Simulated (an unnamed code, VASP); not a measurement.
Two plane-wave programs on Hf6F

```xyz
7
Lattice="5.6205 0.0000 0.0000 -2.8102 4.8675 0.0000 0.0000 0.0000 5.1802" Properties=species:S:1:pos:R:3 pbc="T T T"
Hf    0.9665    1.6739    3.8166
Hf    1.8438    3.1935    1.3636
Hf    1.9329    0.0000    1.3636
Hf   -1.8438    3.1935    3.8166
Hf   -0.9665    1.6739    1.3636
Hf    3.6876    0.0000    3.8166
F     0.0000    0.0000    0.0000
```

Alike in both runs: task single point; functional r2SCAN; k mesh 6 × 6 × 6; occupations gaussian, width 0.1 eV; no spin polarisation.

```csv
,VASP,unnamed code
version,VASP 6.6.1,unnamed code
potentials or method,"VASP PAW PBE potentials, release 64 (Hf_pv, F)","scalar-relativistic, plane waves, PAW"
plane-wave cutoff (eV),520,500
valence electrons in the cell,67,163
```

```tsv
	VASP	unnamed code	unnamed code less VASP
gap on the k mesh at the Fermi level (eV)	none	none	-
pressure (GPa)	-2.9	-1.9	+0.98
traceless stress, the component that is largest in VASP (GPa)	-0.73	-0.60	+0.127
rms of the force components (eV/Å)	0.107	0.090	-0.0172
```

VASP's potentials were made for PBE, not for r2SCAN. Atom by atom the forces differ by 0.017 eV/Å (rms over components). A gap of «none» marks a metal or a gap that the smearing closes. VASP's potentials hold 67 valence electrons a cell and the unnamed code's 163, so a difference there can come from the potentials and not from the codes.

Spin-orbit coupling is off throughout.

Cost of the runs:

- unnamed code: 162 s of wall time on 1 thread of an Intel Xeon 6975P-C (Granite Rapids), started by `dft run input.yaml --threads 1 --pin off --max-ram 2560MiB --backend cpu --events-out ev --progress --plain --runs-dir out`.

Each time is that of a single run on a host shared with other jobs, which can slow it. A time includes anything else that the run computed. The unnamed code was a development build.
